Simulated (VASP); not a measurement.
# Ta2Ru (P-1) in VASP: single point with PBE

Aim: the single point of Ta2Ru with PBE.

Everything below comes from runs of VASP 6.6.1. Logs are shortened: lines on timing, memory, paths and dates and some standing lists are left out, and cuts for length are marked.

## Step 1: The cell of the first run

The typed cell holds 6 atoms: a = 2.858 Å, b = 5.518 Å, c = 6.716 Å, α = 76.81°, β = 81.71°, γ = 79.05°.

## Step 2: Single point, PBE, collinear spin, ferromagnetic start

The input, INCAR:

```
ALGO = Fast ; EDIFF = 1E-6
ENCUT = 520 ; GGA = PE
ISIF = 2 ; ISMEAR = 0
ISPIN = 2 ; LASPH = T
LCHARG = F ; LMAXMIX = 4
LORBIT = 11 ; LREAL = F
LWAVE = F ; MAGMOM = 0 0 0 0 1 1
NBANDS = 49 ; NELM = 150
PREC = Accurate ; SIGMA = 0.1
```

The input, KPOINTS:

```
k-points
0
Gamma
  6 4 4
```

The input, POSCAR:

```
Ta2Ru
1.0
    2.8578363433      0.0000000000      0.0000000000
    1.0478499650      5.4176953647      0.0000000000
    0.9686380619      1.3735019167      6.5020290864
Ta Ru
4 2
Direct
    0.5839646987      0.5837603423      0.6702773955
    0.0766628976      0.0775925904      0.6877953773
    0.4160353013      0.4162396577      0.3297226045
    0.9233371024      0.9224074096      0.3122046227
    0.2946140404      0.2647919767      0.0009775552
    0.7053859596      0.7352080233      0.9990224448
```

Potentials or basis: VASP PAW PBE potentials, release 64 (Ta_pv, Ru_pv).

Run with:

```
> cat potpaw_PBE.64/Ta_pv/POTCAR potpaw_PBE.64/Ru_pv/POTCAR > POTCAR
> mpirun -np 1 vasp_std > vasp.out
```

OUTCAR:

```text
EDIFF = 1E-6
   ENCUT = 520
   GGA = PE
   ISIF = 2
   ISMEAR = 0
   ISPIN = 2
   LASPH = T
   LORBIT = 11
   LREAL = F
   NELM = 150
   PREC = Accurate

 ion  position               nearest neighbor table
   1  0.584  0.584  0.670-   6 2.62   5 2.64   3 2.79   2 2.85   4 2.86   2 2.86   3 3.21   5 3.21
                             6 3.21   4 3.28   2 3.33   2 3.35
   2  0.077  0.078  0.688-   6 2.72   5 2.74   1 2.85   3 2.86   1 2.86   4 2.96   6 3.03   5 3.04
                             3 3.28   1 3.33   1 3.35   4 3.37
   3  0.416  0.416  0.330-   5 2.62   6 2.64   1 2.79   4 2.85   2 2.86   4 2.86   1 3.21   6 3.21
                             5 3.21   2 3.28   4 3.33   4 3.35
   4  0.923  0.922  0.312-   5 2.72   6 2.74   3 2.85   1 2.86   3 2.86   2 2.96   5 3.03   6 3.04
                             1 3.28   3 3.33   3 3.35   2 3.37
   5  0.295  0.265  0.001-   3 2.62   1 2.64   4 2.72   2 2.74   6 2.81   6 2.94   4 3.03   2 3.04
                             6 3.04   1 3.21   3 3.21
   6  0.705  0.735  0.999-   1 2.62   3 2.64   2 2.72   4 2.74   5 2.81   5 2.94   2 3.03   4 3.04
                             5 3.04   3 3.21   1 3.21

  LATTYP: Found a triclinic cell.
 ALAT       =     2.8578363433
 B/A-ratio  =     3.3269834378
 C/A-ratio  =     2.3369980682
 COS(alpha) =     0.0016383815
 COS(beta)  =     0.5847923072
 COS(gamma) =     0.5928140607

  Lattice vectors:

 A1 = (  -2.8578363433,   0.0000000000,   0.0000000000)
 A2 = (  -5.6364607835,   4.0441934480,  -6.5020290864)
 A3 = (  -3.9056863083,  -5.4176953647,   0.0000000000)

Analysis of symmetry for initial positions (statically):
=====================================================================
 Subroutine PRICEL returns:
 Original cell was already a primitive cell.

 Routine SETGRP: Setting up the symmetry group for a
 triclinic supercell.

 Subroutine GETGRP returns: Found  2 space group operations
 (whereof  2 operations were pure point group operations)
 out of a pool of  2 trial point group operations.

The static configuration has the point symmetry S_2 .

Analysis of symmetry for dynamics (positions and initial velocities):
=====================================================================
 Subroutine PRICEL returns:
 Original cell was already a primitive cell.

 Routine SETGRP: Setting up the symmetry group for a
 triclinic supercell.

 Subroutine GETGRP returns: Found  2 space group operations
 (whereof  2 operations were pure point group operations)
 out of a pool of  2 trial point group operations.

The dynamic configuration has the point symmetry S_2 .

Analysis of structural, dynamic, and magnetic symmetry:
=====================================================================
 Subroutine PRICEL returns:
 Original cell was already a primitive cell.

 Routine SETGRP: Setting up the symmetry group for a
 triclinic supercell.

 Subroutine GETGRP returns: Found  2 space group operations
 (whereof  2 operations were pure point group operations)
 out of a pool of  2 trial point group operations.

The overall configuration has the point symmetry S_2 .

 Subroutine INISYM returns: Found  2 space group operations
 (whereof  2 operations are pure point group operations),
 and found     1 'primitive' translations

----------------------------------------------------------------------------------------

                                     Primitive cell

  volume of cell :     100.6702

  direct lattice vectors                    reciprocal lattice vectors
     2.857836343  0.000000000  0.000000000     0.349915069 -0.067677946 -0.037832077
     1.047849965  5.417695365  0.000000000     0.000000000  0.184580330 -0.038991126
     0.968638062  1.373501917  6.502029086     0.000000000  0.000000000  0.153798143

  length of vectors
     2.857836343  5.518098641  6.715738936     0.358402184  0.188653668  0.153798143

  position of ions in fractional coordinates (direct lattice)
     0.583964699  0.583760342  0.670277396
     0.076662898  0.077592590  0.687795377
     0.416035301  0.416239658  0.329722604
     0.923337102  0.922407410  0.312204623
     0.294614040  0.264791977  0.000977555
     0.705385960  0.735208023  0.999022445

  ion indices of the primitive-cell ions
   primitive index   ion index
                 1           1
                 2           2
                 3           3
                 4           4
                 5           5
                 6           6

----------------------------------------------------------------------------------------

 KPOINTS: k-points

Automatic generation of k-mesh.
 Grid dimensions read from file:
 generate k-points for:    6    4    4

 Generating k-lattice:

  Cartesian coordinates                     Fractional coordinates (reciprocal lattice)
     0.058319178 -0.011279658 -0.006305346     0.166666667 -0.000000000 -0.000000000
     0.000000000  0.046145083 -0.009747782     0.000000000  0.250000000  0.000000000
     0.000000000  0.000000000  0.038449536     0.000000000  0.000000000  0.250000000

  Length of vectors
     0.059733697  0.047163417  0.038449536

  Shift w.r.t. Gamma in fractional coordinates (k-lattice)
     0.000000000  0.000000000  0.000000000

 Subroutine IBZKPT returns following result:
 ===========================================

 Found     52 irreducible k-points:

 Following reciprocal coordinates:
            Coordinates               Weight
  0.000000  0.000000  0.000000      1.000000
  0.166667 -0.000000  0.000000      2.000000
  0.333333 -0.000000  0.000000      2.000000
  0.500000  0.000000  0.000000      1.000000
  0.000000  0.250000  0.000000      2.000000
  0.166667  0.250000  0.000000      2.000000
[... 16 lines left out ...]
  0.333333  0.250000  0.250000      2.000000
  0.500000  0.250000  0.250000      2.000000
 [... further k-points ...]
   k-points           NKPTS =     52   k-points in BZ     NKDIM =     52   number of bands    NBANDS=     49
   number of dos      NEDOS =    301   number of ions     NIONS =      6
   total plane-waves  NPLWV =  50400
   dimension x,y,z NGX =    24 NGY =   42 NGZ =   50
   dimension x,y,z NGXF=    48 NGYF=   84 NGZF=  100
   ions per type =               4   2
   NGX,Y,Z   is equivalent  to a cutoff of  13.96, 12.65, 12.38 a.u.
   NGXF,Y,Z  is equivalent  to a cutoff of  27.92, 25.31, 24.75 a.u.
 SYSTEM =  unknown system
   PREC   = accura    normal or accurate (medium, high low for compatibility)
   ISTART =      0    job   : 0-new  1-cont  2-samecut
   ICHARG =      2    charge: 1-file 2-atom 10-const
   ISPIN  =      2    spin polarized calculation?
   LNONCOLLINEAR =      F non collinear calculations
   LSORBIT =      F    spin-orbit coupling
   LASPH  =      T    aspherical Exc in radial PAW
   ENCUT  =  520.0 eV  38.22 Ry    6.18 a.u.   5.31 10.26 12.49*2*pi/ulx,y,z
   NELM   =    150;   NELMIN=  2; NELMDL= -5     # of ELM steps
   EDIFF  = 0.1E-05   stopping-criterion for ELM
   LREAL  =      F    real-space projection
   EDIFFG = 0.1E-04   stopping-criterion for IOM
   NSW    =      0    number of steps for IOM
   IBRION =     -1    ionic relax: 0-MD 1-quasi-New 2-CG
   NFREE  =      0    steps in history (QN), initial steepest desc. (CG)
   ISIF   =      2    stress and relaxation
   ISYM   =      2    0-nonsym 1-usesym 2-fastsym
   POTIM  = 0.5000    time-step for ionic-motion
   TEBEG  =    0.0;   TEEND  =   0.0 temperature during run
   PSTRESS=    0.0 pullay stress
   NELECT =      72.0000    total number of electrons
   NUPDOWN=      -1.0000    fix difference up-down
   EMIN   =  10.00;   EMAX   =-10.00  energy-range for DOS
   EFERMI =   0.00;   METHOD = LEGACY
   ISMEAR =     0;   SIGMA  =   0.10  broadening in eV -4-tet -1-fermi 0-gaus
   EFERMI_NEDOS =   21; number of points for ismear=-14 and -15
   IALGO  =     68    algorithm
   IMIX   =      4    mixing-type and parameters
     AMIX     =   0.40;   BMIX     =  1.00
     AMIX_MAG =   1.60;   BMIX_MAG =  1.00
  volume/ion in A,a.u.               =      16.78       113.23
  Fermi-wavevector in a.u.,A,eV,Ry     =   1.464037  2.766629 29.162786  2.143404
  Thomas-Fermi vector in A             =   2.580061
   LORBIT       =     11    0 simple, 1 ext, 2 COOP (PROOUT), +10 PAW based schemes
   GGA     = PE    functional components
   LHFCALC =     F    Hartree Fock is set to
   AEXX    =    0.0000 exact exchange contribution
   IVDW    =     0    specifies the selected vdW correction
   LEPSILON=     F    determine dielectric tensor
   LRPA    =     F    only Hartree local field effects (RPA)
 spin polarized calculation
 RMM-DIIS sequential band-by-band and
 Gauss-broadening in eV      SIGMA  =   0.10
  energy-cutoff  :      520.00
  volume of cell :      100.67
 maximum number of plane-waves:      2734
 NGX is ok and might be reduce to    24
   NGX = 11   NGY = 21   NGZ = 25

 number of electron      72.0000003 magnetization       0.0061896

 number of electron      72.0000003 magnetization      -0.0001740

 Free energy of the ion-electron system (eV)
  ---------------------------------------------------
  ext. energy  EPLUGINS =         0.00000000
  ---------------------------------------------------
  free energy    TOTEN  =       -66.49223002 eV

  energy without entropy =      -66.46472024  energy(sigma->0) =      -66.47847513

 E-fermi :   7.5301     XC(G=0): -12.9465

 val. band max:        7.5229746233   @ k =   0.3333  -0.2500   0.2500
 cond. band min:       7.5438250405   @ k =   0.1667  -0.0000   0.5000
 fundamental gap:      0.0208504171
 Fermi energy:         7.5300687183

 spin component 1

 k-point     1 :       0.0000    0.0000    0.0000
  band No.  band energies     occupation
      1     -35.2988      1.00000
      2     -35.1952      1.00000
      3     -35.1540      1.00000
      4     -35.0258      1.00000
      5     -34.9466      1.00000
      6     -34.8735      1.00000
[... 40 lines left out ...]
     47      11.2281      0.00000
     48      11.2612      0.00000

 k-point     2 :       0.1667   -0.0000    0.0000
  band No.  band energies     occupation
      1     -35.2732      1.00000
      2     -35.1841      1.00000
      3     -35.1482      1.00000
      4     -35.0615      1.00000
      5     -35.0175      1.00000
      6     -34.9285      1.00000
[... 1114 lines left out ...]
 k-point    24 :       0.5000    0.2500    0.2500
  band No.  band energies     occupation
      1     -35.2812      1.00000
      2     -35.2295      1.00000
      3     -35.1651      1.00000
      4     -35.1494      1.00000
      5     -35.1319      1.00000
      6     -35.0039      1.00000
[... 40 lines left out ...]
     47      12.6106      0.00000
     48      12.8729      0.00000

 [... further k-points ...]

 spin component 2

 k-point     1 :       0.0000    0.0000    0.0000
  band No.  band energies     occupation
      1     -35.2988      1.00000
      2     -35.1951      1.00000
      3     -35.1540      1.00000
      4     -35.0257      1.00000
      5     -34.9466      1.00000
      6     -34.8734      1.00000
[... 40 lines left out ...]
     47      11.2291      0.00000
     48      11.2674      0.00000

 k-point     2 :       0.1667   -0.0000    0.0000
  band No.  band energies     occupation
      1     -35.2732      1.00000
      2     -35.1841      1.00000
      3     -35.1481      1.00000
      4     -35.0615      1.00000
      5     -35.0175      1.00000
      6     -34.9285      1.00000
[... 1114 lines left out ...]
 k-point    24 :       0.5000    0.2500    0.2500
  band No.  band energies     occupation
      1     -35.2811      1.00000
      2     -35.2295      1.00000
      3     -35.1651      1.00000
      4     -35.1494      1.00000
      5     -35.1319      1.00000
      6     -35.0039      1.00000
[... 40 lines left out ...]
     47      12.6106      0.00000
     48      12.8729      0.00000

 [... further k-points ...]

 [bands above 48 left out]

------------------------ aborting loop because EDIFF is reached ----------------------------------------

  FORCE on cell =-STRESS in cart. coord.  units (eV):
  Direction    XX          YY          ZZ          XY          YZ          ZX
  --------------------------------------------------------------------------------------
  -------------------------------------------------------------------------------------
  Total       -0.0530165     -0.0232777     -0.0226186      0.0497399      0.0146458      0.0120657
  in kB       -0.8437642     -0.3704679     -0.3599772      0.7916168      0.2330894      0.1920272
  external PRESSURE =      -0.5247364 kB  Pullay stress =       0.0000000 kB

 VOLUME and BASIS-vectors are now :
 -----------------------------------------------------------------------------
  energy-cutoff  :      520.00
  volume of cell :      100.67
      direct lattice vectors                 reciprocal lattice vectors
     2.857836343  0.000000000  0.000000000     0.349915069 -0.067677946 -0.037832077
     1.047849965  5.417695365  0.000000000     0.000000000  0.184580330 -0.038991126
     0.968638062  1.373501917  6.502029086     0.000000000  0.000000000  0.153798143

 POSITION                                       TOTAL-FORCE (eV/Angst)
 -----------------------------------------------------------------------------------
      2.92982      4.08326      4.35816        -0.009664      0.010404     -0.002817
      0.96662      1.36506      4.47207         0.012007     -0.004928     -0.017335
      1.94450      2.70793      2.14387         0.009664     -0.010404      0.002817
      3.90770      5.42614      2.02996        -0.012007      0.004928      0.017335
      1.12037      1.43590      0.00636         0.004932     -0.002903      0.005388
      3.75396      5.35529      6.49567        -0.004932      0.002903     -0.005388
 -----------------------------------------------------------------------------------
    total drift:                               -0.000000      0.000000     -0.000000

  FREE ENERGIE OF THE ION-ELECTRON SYSTEM (eV)
  ---------------------------------------------------
  free  energy   TOTEN  =       -66.4922300247 eV

  energy  without entropy=      -66.4647202407  energy(sigma->0) =      -66.47847513

 total charge

# of ion       s       p       d       tot
------------------------------------------
    1        0.385   6.186   2.384   8.955
    2        0.370   6.180   2.330   8.879
    3        0.385   6.186   2.384   8.955
    4        0.370   6.180   2.330   8.879
    5        0.384   6.259   5.991  12.634
    6        0.384   6.259   5.991  12.634
--------------------------------------------------
tot          2.277  37.248  21.410  60.935

 magnetization (x)

# of ion       s       p       d       tot
------------------------------------------
    1       -0.000  -0.000  -0.000  -0.000
    2        0.000  -0.000  -0.000  -0.000
    3       -0.000  -0.000  -0.000  -0.000
    4        0.000  -0.000  -0.000  -0.000
    5        0.000  -0.000   0.000   0.000
    6        0.000  -0.000   0.000   0.000
--------------------------------------------------
tot          0.000  -0.000   0.000   0.000
```

Run time: 16 min. Hardware: 1 thread of Oxide Virtual Turin-like, shared host; peak memory 0.46 GiB.

Results:

| Item | Value |
| --- | --- |
| Free energy | -66.4922 eV |
| Pressure | -0.1 GPa |
| Largest force | 0.022 eV/Å |
| Band gap on the k mesh | zero (filled and empty bands overlap) |
| Net moment | 0.00 μB per cell |
| Valence electrons inside the program's atomic spheres | Ta 8.96, 8.88 (each value once); Ru 12.63 |

Forces in eV/Å, atoms in the order of the input:
```
Ta  -0.010  0.010 -0.003
Ta   0.012 -0.005 -0.017
Ta   0.010 -0.010  0.003
Ta  -0.012  0.005  0.017
Ru   0.005 -0.003  0.005
Ru  -0.005  0.003 -0.005
```

Stress tensor (GPa, compression positive):
```
-0.08  0.08  0.02
 0.08 -0.04  0.02
 0.02  0.02 -0.04
```

Caveat: the k points lie up to 0.38 Å⁻¹ apart, too coarse for converged energies and pressures of a metal; spin-orbit coupling is left out, which moves the levels of the heavy elements.

The gap in the log of VASP goes by the Fermi energy; the results here count the filled bands.